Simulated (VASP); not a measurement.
Input of a VASP 6.6.1 run:

Contents of INCAR:

```
SYSTEM = KMgF3
  ALGO = Normal
  EDIFF = 1E-8
  ENCUT = 600
  GGA = PS
  IBRION = 6
  ISIF = 3
  ISMEAR = 0
  LASPH = .TRUE.
  LCHARG = .TRUE.
  LREAL = .FALSE.
  LWAVE = .FALSE.
  NBANDS = 24
  NELM = 80
  NFREE = 2
  NSW = 1
  POTIM = 0.015
  PREC = Accurate
  SIGMA = 0.01
```

The input KPOINTS:

```
k-points
0
G
  6 6 6
  0 0 0
```

Contents of POSCAR:

```
KMgF3
1.0
    4.0060000000      0.0000000000      0.0000000000
    0.0000000000      4.0060000000      0.0000000000
    0.0000000000      0.0000000000      4.0060000000
K Mg F
1 1 3
Direct
    0.5000000000      0.5000000000      0.5000000000
    0.0000000000      0.0000000000      0.0000000000
    0.5000000000      0.0000000000      0.0000000000
    0.0000000000      0.5000000000      0.0000000000
    0.0000000000      0.0000000000      0.5000000000
```

Potentials or basis: VASP PAW PBE potentials, release 64 (K_sv, Mg, F).

Launch:

```console
$ cat potpaw_PBE.64/K_sv/POTCAR potpaw_PBE.64/Mg/POTCAR potpaw_PBE.64/F/POTCAR > POTCAR
$ mpirun -np 1 vasp_std > vasp.out
```

Problem. What does it give for the elastic constants C11, C12, C44?

Solution. 130, 37, 45 GPa.

Problem. Estimate the Voigt bulk modulus.

Solution. 68 GPa.

Problem. Predict the highest phonon frequency at Γ, LO-TO splitting left out.

Solution. 451 cm⁻¹.

Clamped-ion elastic tensor (GPa):
```
130  37  37   0   0   0
 37 130  37   0   0   0
 37  37 130   0   0   0
  0   0   0  45   0   0
  0   0   0   0  45   0
  0   0   0   0   0  45
```

Pressure term: the cell is under a tension of 1.2 GPa (a pressure of −1.2 GPa), the mean of the first three numbers on OUTCAR's first "in kB" line. By convention, VASP's IBRION = 6 tables give the curvature of the energy in logarithmic strain, while the moduli and stability follow from the slopes of stress against strain. In a stressed cell the two differ by the pressure in the nine constants of the upper-left block (C11, C12, …, C33). So 1.2 GPa was taken from those nine, and the others, such as C44, are unchanged. That makes C11 130 GPa in place of 132, and the Voigt bulk modulus 68 GPa in place of 69.

Caveat: the cell is under stress, which shifts elastic constants; the PAW data sets were made with another functional, which shifts forces and pressure a little.

Run time: the PBEsol elastic-constant run behind this (5 atoms in its input) needed 10 min of wall time on one MPI rank of AMD EPYC 9R45 (Zen 5). The host was shared with other jobs.
